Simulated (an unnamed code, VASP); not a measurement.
One calculation of SnO, two programs

The input INCAR:

```
  PREC = Accurate
  ENCUT = 1340
  EDIFF = 1E-6
  ISMEAR = 0
  SIGMA = 0.15
  LREAL = F
  LASPH = T
  NELM = 120
  ALGO = Normal
  ISIF = 2
  LWAVE = F
  LCHARG = F
  NBANDS = 28
  GGA_COMPAT = F
```

The input KPOINTS:

```
regular mesh
0
Gamma
  10 10 8
```

The input POSCAR:

```
SnO
1.0
    3.7093000000      0.0000000000      0.0000000000
    0.0000000000      3.7093000000      0.0000000000
    0.0000000000      0.0000000000      4.7726000000
Sn O
2 2
Direct
    0.0000000000      0.5000000000      0.2455950842
    0.5000000000      0.0000000000      0.7544049158
    0.0000000000      0.0000000000      0.0000000000
    0.5000000000      0.5000000000      0.0000000000
```

Input for the unnamed code:

```yaml
crystal:
  lattice:
    - [3.7093, 0.0, 0.0]
    - [0.0, 3.7093, 0.0]
    - [0.0, 0.0, 4.7726]
  atoms:
    - { symbol: Sn, position: [0.0, 0.5, 0.2455950842] }
    - { symbol: Sn, position: [0.5, 0.0, 0.7544049158] }
    - { symbol: O, position: [0.0, 0.0, 0.0] }
    - { symbol: O, position: [0.5, 0.5, 0.0] }
basis:
  ecutwfc: 520.0
kpoints:
  mp_grid: { grid: [10, 10, 8] }
hamiltonian:
  xc: lda
  pseudopotentials: { kind: paw, paw: { folder: soft_1 } }
scf:
  occupations: { method: gaussian, width: 0.15 }
output:
  forces: true
  stress: true
  eigenvalues: true
```

Alike in both runs: task single point; functional LDA; k mesh 10 × 10 × 8; occupations gaussian, width 0.15 eV; no spin polarisation.

|  | VASP | unnamed code |
| --- | --- | --- |
| version | VASP 6.6.1 | unnamed code |
| potentials or method | VASP PAW LDA potentials, release 64 (Sn_d, O_h) | scalar-relativistic, plane waves, PAW |
| plane-wave cutoff (eV) | 1340 | 520 |
| valence electrons in the cell | 40 | 40 |

The unnamed code gave:

```
gap on the k mesh at the Fermi level (eV)                     : none
pressure (GPa)                                                : 1.2
traceless stress, the component that is largest in VASP (GPa) : -2.38
rms of the force components (eV/Å)                            : 0.044
```

**Question.** What did VASP give for the same quantities?

**Answer.** gap on the k mesh at the Fermi level (eV): none; pressure (GPa): 1.6; traceless stress, the component that is largest in VASP (GPa): -2.35; rms of the force components (eV/Å): 0.012.

The unnamed code warns that its potentials were made for another functional, while VASP's fit it. LDA's correlation is that of Perdew and Zunger in VASP and of Perdew and Wang (1992) in the unnamed code. Atom by atom the forces differ by 0.056 eV/Å (rms over components). A gap of «none» marks a metal or a gap that the smearing closes.

Cost of the runs:

- unnamed code: 14 s of wall time on 1 thread of an AMD EPYC 7R43 (Zen 3), started by `dft run input.yaml --threads 1 --pin off --max-ram 2048MiB --backend cpu --events-out ev --progress --plain --runs-dir out`.

Each run was timed once on a host shared with other jobs, which can slow it. A run may also have computed things that aren't shown. The unnamed code was a development build.
